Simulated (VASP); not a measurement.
# MnGa3 (Fm-3m) in VASP: further runs

MnGa3 is run at these levels: r2SCAN, PBE; tasks: single point, relaxation of cell and atoms.

Program: VASP 6.6.1. These are calculated values, not measurements. Logs are shortened: lines on timing, memory, paths and dates and some standing lists are left out, and cuts for length are marked.

## 1. The cell of the first run

The structure is cubic, space group Fm-3m (No. 225). Conventional cell: a = 6.493 Å, b = 6.493 Å, c = 6.493 Å, α = 90.00°, β = 90.00°, γ = 90.00°. Within 3.7 Å of Ga (site symmetry -43m) lie 10 Ga at 2.81 to 3.25 Å and 4 Mn at 2.81 Å. Within 3.7 Å of Ga (site symmetry m-3m) lie 8 Ga at 2.81 Å and 6 Mn at 3.25 Å. Within 3.7 Å of Mn (site symmetry m-3m) lie 14 Ga at 2.81 to 3.25 Å.

## 2. Single point, r2SCAN

The input, POSCAR:

```
MnGa3
1.0
    0.0000000000      3.2467030344      3.2467030344
    3.2467030344      0.0000000000      3.2467030344
    3.2467030344      3.2467030344      0.0000000000
Ga Mn
3 1
Direct
    0.2500000000      0.2500000000      0.2500000000
    0.7500000000      0.7500000000      0.7500000000
    0.5000000000      0.5000000000      0.5000000000
    0.0000000000      0.0000000000      0.0000000000
```

The input, INCAR.step1:

```
PREC     = Accurate       # precision mode
ENCUT    = 520            # plane-wave cutoff, eV
ISMEAR   = 0              # smearing method
SIGMA    = 0.1            # smearing width, eV
LREAL    = F              # projectors in reciprocal space
LASPH    = T              # aspherical terms in the spheres
NELM     = 60             # most SCF steps
NBANDS   = 34             # bands
GGA      = PE             # functional
ALGO     = Normal         # electronic algorithm
EDIFF    = 1E-4           # SCF threshold, eV
LWAVE    = T              # write WAVECAR
LCHARG   = F              # write CHGCAR
```

The input, INCAR.step2:

```
PREC     = Accurate       # precision mode
ENCUT    = 520            # plane-wave cutoff, eV
EDIFF    = 1E-6           # SCF threshold, eV
ISMEAR   = 0              # smearing method
SIGMA    = 0.1            # smearing width, eV
LREAL    = F              # projectors in reciprocal space
LASPH    = T              # aspherical terms in the spheres
NELM     = 60             # most SCF steps
ALGO     = Normal         # electronic algorithm
ISIF     = 2              # what is computed and relaxed
LWAVE    = F              # write WAVECAR
LCHARG   = F              # write CHGCAR
METAGGA  = R2SCAN         # meta-GGA
LMIXTAU  = T            
NBANDS   = 34             # bands
ISTART   = 1
```

The input, KPOINTS:

```
Automatic mesh
0
Gamma
  12 12 12
```

Potentials or basis: VASP PAW PBE potentials, release 64 (Ga_d, Mn_pv).

Started as:

```
$ cat potpaw_PBE.64/Ga_d/POTCAR potpaw_PBE.64/Mn_pv/POTCAR > POTCAR
$ cp INCAR.step1 INCAR
$ mpirun -np 1 vasp_std > vasp.out
$ cp INCAR.step2 INCAR
$ mpirun -np 1 vasp_std > vasp.out
```

OUTCAR:

```text
PREC = Accurate
   ENCUT = 520
   EDIFF = 1E-6
   ISMEAR = 0
   LREAL = F
   LASPH = T
   NELM = 60
   ISIF = 2
   METAGGA = R2SCAN
   ISTART = 1

 ion  position               nearest neighbor table
   1  0.250  0.250  0.250-   4 2.81   3 2.81   4 2.81   3 2.81   4 2.81   4 2.81   3 2.81   3 2.81

   2  0.750  0.750  0.750-   3 2.81   3 2.81   4 2.81   4 2.81   3 2.81   3 2.81   4 2.81   4 2.81

   3  0.500  0.500  0.500-   1 2.81   1 2.81   2 2.81   2 2.81   1 2.81   1 2.81   2 2.81   2 2.81

   4  0.000  0.000  0.000-   2 2.81   1 2.81   2 2.81   1 2.81   2 2.81   2 2.81   1 2.81   1 2.81

  LATTYP: Found a face centered cubic cell.
 ALAT       =     6.4934060688

  Lattice vectors:

 A1 = (   0.0000000000,   3.2467030344,   3.2467030344)
 A2 = (   3.2467030344,   0.0000000000,   3.2467030344)
 A3 = (   3.2467030344,   3.2467030344,   0.0000000000)

Analysis of symmetry for initial positions (statically):
=====================================================================
 Subroutine PRICEL returns:
 Original cell was already a primitive cell.

 Routine SETGRP: Setting up the symmetry group for a
 face centered cubic supercell.

 Subroutine GETGRP returns: Found 48 space group operations
 (whereof 48 operations were pure point group operations)
 out of a pool of 48 trial point group operations.

The static configuration has the point symmetry O_h .

Analysis of symmetry for dynamics (positions and initial velocities):
=====================================================================
 Subroutine PRICEL returns:
 Original cell was already a primitive cell.

 Routine SETGRP: Setting up the symmetry group for a
 face centered cubic supercell.

 Subroutine GETGRP returns: Found 48 space group operations
 (whereof 48 operations were pure point group operations)
 out of a pool of 48 trial point group operations.

The dynamic configuration has the point symmetry O_h .

 Subroutine INISYM returns: Found 48 space group operations
 (whereof 48 operations are pure point group operations),
 and found     1 'primitive' translations

----------------------------------------------------------------------------------------

                                     Primitive cell

  volume of cell :      68.4475

  direct lattice vectors                    reciprocal lattice vectors
     0.000000000  3.246703034  3.246703034    -0.154002382  0.154002382  0.154002382
[... 90 lines left out ...]
   EDIFF  = 0.1E-05   stopping-criterion for ELM
   LREAL  =      F    real-space projection
   EDIFFG = 0.1E-04   stopping-criterion for IOM
   NSW    =      0    number of steps for IOM
   IBRION =     -1    ionic relax: 0-MD 1-quasi-New 2-CG
   NFREE  =      0    steps in history (QN), initial steepest desc. (CG)
   ISIF   =      2    stress and relaxation
   ISYM   =      2    0-nonsym 1-usesym 2-fastsym
   POTIM  = 0.5000    time-step for ionic-motion
   TEBEG  =    0.0;   TEEND  =   0.0 temperature during run
   PSTRESS=    0.0 pullay stress
   NELECT =      52.0000    total number of electrons
   NUPDOWN=      -1.0000    fix difference up-down
   EMIN   =  10.00;   EMAX   =-10.00  energy-range for DOS
   EFERMI =   0.00;   METHOD = LEGACY
   ISMEAR =     0;   SIGMA  =   0.10  broadening in eV -4-tet -1-fermi 0-gaus
   EFERMI_NEDOS =   21; number of points for ismear=-14 and -15
   IALGO  =     38    algorithm
   IMIX   =      4    mixing-type and parameters
     AMIX     =   0.40;   BMIX     =  1.00
     AMIX_MAG =   1.60;   BMIX_MAG =  1.00
  volume/ion in A,a.u.               =      17.11       115.48
  Fermi-wavevector in a.u.,A,eV,Ry     =   1.493792  2.822857 30.360226  2.231414
  Thomas-Fermi vector in A             =   2.606147
   LORBIT       =      0    0 simple, 1 ext, 2 COOP (PROOUT), +10 PAW based schemes
   METAGGA = R2SCAN    functional components
   LHFCALC =     F    Hartree Fock is set to
   AEXX    =    0.0000 exact exchange contribution
   IVDW    =     0    specifies the selected vdW correction
   LEPSILON=     F    determine dielectric tensor
   LRPA    =     F    only Hartree local field effects (RPA)
 non-spin polarized calculation
 Gauss-broadening in eV      SIGMA  =   0.10
  energy-cutoff  :      520.00
  volume of cell :       68.45
 maximum number of plane-waves:      1868
 NGX is ok and might be reduce to    36
   NGX = 17   NGY = 17   NGZ = 17

 number of electron      51.9999983 magnetization

 Free energy of the ion-electron system (eV)
  ---------------------------------------------------
  ext. energy  EPLUGINS =         0.00000000
  ---------------------------------------------------
  free energy    TOTEN  =       -46.22699157 eV

  energy without entropy =      -46.20308133  energy(sigma->0) =      -46.21503645

 E-fermi :   6.1251     XC(G=0): -12.6958

 val. band max:        6.1232448015   @ k =   0.5000   0.2500   0.0000
 cond. band min:       6.1312269531   @ k =  -0.4167   0.4167   0.0833
 fundamental gap:      0.0079821516
 Fermi energy:         6.1251113033

 k-point     1 :       0.0000    0.0000    0.0000
  band No.  band energies     occupation
      1     -43.1425      2.00000
      2     -43.1425      2.00000
      3     -43.1422      2.00000
      4      -9.4983      2.00000
      5      -9.4983      2.00000
      6      -9.4877      2.00000
[... 877 lines left out ...]
     33      11.9204      0.00000
     34      12.5237      0.00000

 [... further k-points ...]

------------------------ aborting loop because EDIFF is reached ----------------------------------------

  FORCE on cell =-STRESS in cart. coord.  units (eV):
  Direction    XX          YY          ZZ          XY          YZ          ZX
  --------------------------------------------------------------------------------------
  -------------------------------------------------------------------------------------
  Total       -5.5051182     -5.5051182     -5.5051182      0.0000000     -0.0000000      0.0000000
  in kB     -128.8604175   -128.8604175   -128.8604175      0.0000000     -0.0000000      0.0000000
  external PRESSURE =    -128.8604175 kB  Pullay stress =       0.0000000 kB

 VOLUME and BASIS-vectors are now :
 -----------------------------------------------------------------------------
  energy-cutoff  :      520.00
  volume of cell :       68.45
      direct lattice vectors                 reciprocal lattice vectors
     0.000000000  3.246703034  3.246703034    -0.154002382  0.154002382  0.154002382
     3.246703034  0.000000000  3.246703034     0.154002382 -0.154002382  0.154002382
     3.246703034  3.246703034  0.000000000     0.154002382  0.154002382 -0.154002382

 POSITION                                       TOTAL-FORCE (eV/Angst)
 -----------------------------------------------------------------------------------
      1.62335      1.62335      1.62335        -0.000000     -0.000000     -0.000000
      4.87005      4.87005      4.87005         0.000000      0.000000      0.000000
      3.24670      3.24670      3.24670         0.000000      0.000000      0.000000
      0.00000      0.00000      0.00000         0.000000      0.000000      0.000000
 -----------------------------------------------------------------------------------
    total drift:                                0.000000      0.000000      0.000000

  FREE ENERGIE OF THE ION-ELECTRON SYSTEM (eV)
  ---------------------------------------------------
  free  energy   TOTEN  =       -46.2269915728 eV

  energy  without entropy=      -46.2030813260  energy(sigma->0) =      -46.21503645
```

OUTCAR.step1:

```text
PREC = Accurate
   ENCUT = 520
   ISMEAR = 0
   LREAL = F
[... 1120 lines left out ...]
      1.62335      1.62335      1.62335         0.000000      0.000000      0.000000
      4.87005      4.87005      4.87005        -0.000000     -0.000000     -0.000000
      3.24670      3.24670      3.24670        -0.000000      0.000000     -0.000000
      0.00000      0.00000      0.00000        -0.000000      0.000000     -0.000000
 -----------------------------------------------------------------------------------
    total drift:                                0.000000      0.000000      0.000000

  FREE ENERGIE OF THE ION-ELECTRON SYSTEM (eV)
  ---------------------------------------------------
  free  energy   TOTEN  =       -15.8151650427 eV

  energy  without entropy=      -15.7862467781  energy(sigma->0) =      -15.80070591
```

It took 6.3 min on 1 thread of Intel Xeon 6975P-C (Granite Rapids), shared host; peak memory 0.3 GiB.

What came out:

* Free energy: -46.2270 eV
* Pressure: -12.9 GPa
* Band gap on the k mesh: zero (bands 26 and 27 overlap by 0.65 eV)

Caveat: the cell stands under tension; the PAW data sets were made with another functional, which shifts forces and pressure a little; the run has no spin polarisation.

## 3. Relaxation of cell and atoms, PBE

The input, INCAR:

```
  PREC = Accurate
  ENCUT = 600
  EDIFF = 1E-7
  ISMEAR = 0
  SIGMA = 0.1
  LREAL = F
  LASPH = T
  NELM = 80
  ALGO = Fast
  ISIF = 3
  LWAVE = F
  LCHARG = F
  GGA = PE
  IBRION = 2
  NSW = 80
  EDIFFG = -0.01
```

The input, KPOINTS:

```
regular mesh
0
Gamma
  12 12 12
```

POSCAR is that of step 2.

Potentials or basis: VASP PAW PBE potentials, release 64 (Ga_d, Mn_pv).

Started as:

```
$ cat potpaw_PBE.64/Ga_d/POTCAR potpaw_PBE.64/Mn_pv/POTCAR > POTCAR
$ mpirun -np 1 vasp_std > vasp.out
```

OUTCAR:

```text
PREC = Accurate
   ENCUT = 600
   EDIFF = 1E-7
   ISMEAR = 0
   LREAL = F
   LASPH = T
   NELM = 80
   ISIF = 3
   GGA = PE
   IBRION = 2
   NSW = 80
   EDIFFG = -0.01

 ion  position               nearest neighbor table
   1  0.250  0.250  0.250-   4 2.81   3 2.81   4 2.81   3 2.81   4 2.81   4 2.81   3 2.81   3 2.81

   2  0.750  0.750  0.750-   3 2.81   3 2.81   4 2.81   4 2.81   3 2.81   3 2.81   4 2.81   4 2.81

   3  0.500  0.500  0.500-   1 2.81   1 2.81   2 2.81   2 2.81   1 2.81   1 2.81   2 2.81   2 2.81

   4  0.000  0.000  0.000-   2 2.81   1 2.81   2 2.81   1 2.81   2 2.81   2 2.81   1 2.81   1 2.81

  LATTYP: Found a face centered cubic cell.
 ALAT       =     6.4934060688

  Lattice vectors:

 A1 = (   0.0000000000,   3.2467030344,   3.2467030344)
 A2 = (   3.2467030344,   0.0000000000,   3.2467030344)
 A3 = (   3.2467030344,   3.2467030344,   0.0000000000)

Analysis of symmetry for initial positions (statically):
=====================================================================
 Subroutine PRICEL returns:
 Original cell was already a primitive cell.

 Routine SETGRP: Setting up the symmetry group for a
 face centered cubic supercell.

 Subroutine GETGRP returns: Found 48 space group operations
 (whereof 48 operations were pure point group operations)
 out of a pool of 48 trial point group operations.

The static configuration has the point symmetry O_h .

Analysis of symmetry for dynamics (positions and initial velocities):
=====================================================================
 Subroutine PRICEL returns:
 Original cell was already a primitive cell.

 Routine SETGRP: Setting up the symmetry group for a
 face centered cubic supercell.

 Subroutine GETGRP returns: Found 48 space group operations
 (whereof 48 operations were pure point group operations)
 out of a pool of 48 trial point group operations.
[... 131 lines left out ...]
   LHFCALC =     F    Hartree Fock is set to
   AEXX    =    0.0000 exact exchange contribution
   IVDW    =     0    specifies the selected vdW correction
   LEPSILON=     F    determine dielectric tensor
   LRPA    =     F    only Hartree local field effects (RPA)
 conjugate gradient relaxation of ions
 non-spin polarized calculation
 RMM-DIIS sequential band-by-band and
 Gauss-broadening in eV      SIGMA  =   0.10
  energy-cutoff  :      600.00
  volume of cell :       68.45
 maximum number of plane-waves:      2303
 NGX is ok and might be reduce to    40
   NGX = 19   NGY = 19   NGZ = 19

--------------------------------------- Ionic step        1  -------------------------------------------

 number of electron      52.0000009 magnetization

 Free energy of the ion-electron system (eV)
  ---------------------------------------------------
  ext. energy  EPLUGINS =         0.00000000
  ---------------------------------------------------
  free energy    TOTEN  =       -15.81452453 eV

  energy without entropy =      -15.78558614  energy(sigma->0) =      -15.80005534

------------------------ aborting loop because EDIFF is reached ----------------------------------------

  FORCE on cell =-STRESS in cart. coord.  units (eV):
  Direction    XX          YY          ZZ          XY          YZ          ZX
  --------------------------------------------------------------------------------------
  -------------------------------------------------------------------------------------
  Total       -3.7201249     -3.7201249     -3.7201249      0.0000000      0.0000000      0.0000000
  in kB      -87.0783944    -87.0783944    -87.0783944      0.0000000      0.0000000      0.0000000
  external PRESSURE =     -87.0783944 kB  Pullay stress =       0.0000000 kB
[... 63 lines left out ...]
--------------------------------------- Ionic step        3  -------------------------------------------

 number of electron      52.0000002 magnetization

 Free energy of the ion-electron system (eV)
  ---------------------------------------------------
  ext. energy  EPLUGINS =         0.00000000
  ---------------------------------------------------
  free energy    TOTEN  =       -16.08050886 eV

  energy without entropy =      -16.05930007  energy(sigma->0) =      -16.06990447

 E-fermi :   7.6175     XC(G=0): -12.1878

 val. band max:        7.5979033756   @ k =  -0.1667   0.2500   0.0833
 cond. band min:       7.6218815761   @ k =  -0.3333   0.4167   0.0833
 fundamental gap:      0.0239782005
 Fermi energy:         7.6175184411

 k-point     1 :       0.0000    0.0000    0.0000
  band No.  band energies     occupation
      1     -39.7835      2.00000
      2     -39.7835      2.00000
      3     -39.7835      2.00000
      4      -7.7145      2.00000
      5      -7.7145      2.00000
      6      -7.6947      2.00000
[... 805 lines left out ...]
     30      10.5655      0.00000
     31      12.2318      0.00000

 [... further k-points ...]

------------------------ aborting loop because EDIFF is reached ----------------------------------------

  FORCE on cell =-STRESS in cart. coord.  units (eV):
  Direction    XX          YY          ZZ          XY          YZ          ZX
  --------------------------------------------------------------------------------------
  -------------------------------------------------------------------------------------
  Total        0.0037684      0.0037684      0.0037684     -0.0000000     -0.0000000     -0.0000000
  in kB        0.1007746      0.1007746      0.1007746     -0.0000000     -0.0000000     -0.0000000
  external PRESSURE =       0.1007746 kB  Pullay stress =       0.0000000 kB
[... 19 lines left out ...]
  FREE ENERGIE OF THE ION-ELECTRON SYSTEM (eV)
  ---------------------------------------------------
  free  energy   TOTEN  =       -16.0805088647 eV

  energy  without entropy=      -16.0593000703  energy(sigma->0) =      -16.06990447

 reached required accuracy - stopping structural energy minimisation
```

CONTCAR:

```text
MnGa3
   1.00000000000000
     0.0000000000000000    3.1057169222618248    3.1057169222618248
     3.1057169222618248    0.0000000000000000    3.1057169222618248
     3.1057169222618248    3.1057169222618248    0.0000000000000000
  Ga              Mn
     3     1
Direct
     0.2500000000000000    0.2500000000000000    0.2500000000000000
     0.7500000000000000    0.7500000000000000    0.7500000000000000
     0.5000000000000000    0.5000000000000000    0.5000000000000000
     0.0000000000000000    0.0000000000000000    0.0000000000000000

  0.00000000E+00  0.00000000E+00  0.00000000E+00
  0.00000000E+00  0.00000000E+00  0.00000000E+00
  0.00000000E+00  0.00000000E+00  0.00000000E+00
  0.00000000E+00  0.00000000E+00  0.00000000E+00
```

It took 5.8 min on 1 thread of Intel Xeon 6975P-C (Granite Rapids), shared host; peak memory 0.36 GiB.

What came out:

| Property | Result |
| --- | --- |
| Free energy | -16.0805 eV |
| Relaxed volume | 14.98 Å³/atom |
| Relaxed cell | a = 4.392 Å, b = 4.392 Å, c = 4.392 Å, α = 60.00°, β = 60.00°, γ = 60.00° |
| Space group after relaxing (to 0.1 Å) | Fm-3m (No. 225) |
| Energy gained by relaxing | 66.5 meV/atom |
| Ionic steps | 3 |
| Pressure after relaxing | 0.0 GPa |
| Band gap on the k mesh | zero (bands 26 and 27 overlap by 1.00 eV) |

The path:
| step | energy change (eV) | largest force (eV/Å) | pressure (GPa) | volume (Å³) |
| --- | --- | --- | --- | --- |
| 1 | 0.0000 | 0.0000 | -8.71 | 68.45 |
| 2 | -0.2656 | 0.0000 | 0.43 | 59.64 |
| 3 | -0.2660 | 0.0000 | 0.01 | 59.91 |

Final structure:
```
Ga Mn
1.0
     0.00000    3.10572    3.10572
     3.10572    0.00000    3.10572
     3.10572    3.10572    0.00000
Ga Mn
3 1
Direct
  0.25000 0.25000 0.25000
  0.75000 0.75000 0.75000
  0.50000 0.50000 0.50000
  0.00000 0.00000 0.00000
```

Caveat: the run has no spin polarisation.

(Part 1 of 2 ends here.)

The gap in the log of VASP goes by the Fermi energy; the results here count the filled bands.